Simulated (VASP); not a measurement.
Here is a VASP 6.6.1 calculation.

File INCAR:

```
SYSTEM = VCrC2
PREC = Accurate
ENCUT = 520
EDIFF = 1E-7
ISMEAR = -1
SIGMA = 0.05
LREAL = .FALSE.
LASPH = .TRUE.
NELM = 150
ALGO = Normal
ISIF = 2
LWAVE = .FALSE.
LCHARG = .FALSE.
ISPIN = 2
MAGMOM = 3 2 0 0
LORBIT = 11
LMAXMIX = 4
LDAU = .TRUE.
LDAUTYPE = 2
LDAUL = 2 2 -1
LDAUU = 3 3 0
LDAUJ = 0 0 0
LDAUPRINT = 1
GGA = PS
NBANDS = 28
```

File KPOINTS:

```
regular mesh
0
G
  11 11 11
  0 0 0
```

POSCAR

```
VCrC2
1.0
    1.4606320425      0.8432963029      4.7393853233
   -1.4606320425      0.8432963029      4.7393853233
    0.0000000000     -1.6865926058      4.7393853233
Cr V C
1 1 2
Direct
    0.5000000000      0.5000000000      0.5000000000
    0.0000000000      0.0000000000      0.0000000000
    0.2487590000      0.2487590000      0.2487590000
    0.7512410000      0.7512410000      0.7512410000
```

Potentials or basis: VASP PAW PBE potentials, release 64 (Cr_pv, V_sv, C).

Run with:

```bash
$ cat potpaw_PBE.64/Cr_pv/POTCAR potpaw_PBE.64/V_sv/POTCAR potpaw_PBE.64/C/POTCAR > POTCAR
$ mpirun -np 1 vasp_std > vasp.out
```

Task: What does it give for the largest force?

Result: 0.572 eV/Å.

Task: Estimate the site moments.

Result: Cr +2.37; V -0.21; C -0.10 μB.

Task: Estimate the pressure.

Result: 7.2 GPa.

Task: Estimate the net moment.

Result: 1.92 μB per cell.

Eigenvalues of the final occupation matrices:
| site | spin | trace | eigenvalues |
| --- | --- | --- | --- |
| site 1 d | 1 | 3.37 | 0.49 0.49 0.77 0.77 0.83 |
| site 1 d | 2 | 1.02 | 0.12 0.12 0.13 0.33 0.33 |
| site 2 d | 1 | 1.47 | 0.20 0.21 0.21 0.43 0.43 |
| site 2 d | 2 | 1.66 | 0.28 0.29 0.29 0.40 0.40 |

Caveat: the stress differs along the axes, from 3 to 9 GPa; an empty level that is flat over the whole mesh can mark a ghost state of the potentials, or a narrow d or f band; the PAW data sets were made with another functional, which shifts forces and pressure a little; the U is typed as a test and isn't derived for this compound. The state reached can hang on the start; a lower one may exist.

Run time: the PBEsol+U single point behind this (4 atoms in its input) took 15 min of wall time on one MPI rank of Intel Xeon Platinum 8488C (Sapphire Rapids). The machine was shared with other jobs, which can slow a run.
